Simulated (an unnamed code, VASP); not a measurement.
## Two plane-wave programs on InAgF2

```
In Ag F
1.0
     3.41025    0.00000    0.00000
    -1.70512    2.95336    0.00000
     0.00000    0.00000    5.61757
In Ag F
1 1 2
Direct
  0.00000 0.00000 0.00000
  0.00000 0.00000 0.50000
  0.33333 0.66667 0.75872
  0.66667 0.33333 0.24128
```

Alike in both runs: task relaxation of cell and atoms; functional PBE; k mesh 6 × 6 × 4; occupations gaussian, width 0.1 eV; no spin polarisation.

|  | VASP | unnamed code |
| --- | --- | --- |
| version | VASP 6.6.1 | unnamed code |
| potentials or method | VASP PAW PBE potentials, release 64 (In_d, Ag, F), cutoff 600 eV | scalar-relativistic, plane waves, PAW |
| valence electrons in the cell | 38 | 46 |

The unnamed code gave:

- gap on the k mesh at the Fermi level, each at its own relaxed structure (eV): 0.26
- relaxed volume (Å³/atom): 18.46
- relaxed length of the cell vector where the two differ most in proportion (Å): 6.074

Which values does VASP return?

gap on the k mesh at the Fermi level, each at its own relaxed structure (eV): 0.25; relaxed volume (Å³/atom): 18.39; relaxed length of the cell vector where the two differ most in proportion (Å): 6.024.

VASP's potentials hold 38 valence electrons a cell and the unnamed code's 46, so a difference there can come from the potentials and not from the codes.

Noted on VASP's run: the volume moved by over 15 %.

How long it took:

- unnamed code: 22 s of wall time on 1 thread of an Arm Neoverse V2, started by `dft run input.yaml --threads 1 --pin off --max-ram 2048MiB --backend cpu --events-out ev --progress --plain --runs-dir out`.

Each run was timed once on a host shared with other jobs, which can slow it. The unnamed code's time covers its whole relaxation, of 10 steps. The unnamed code was a development build. These times show the scale of the cost.
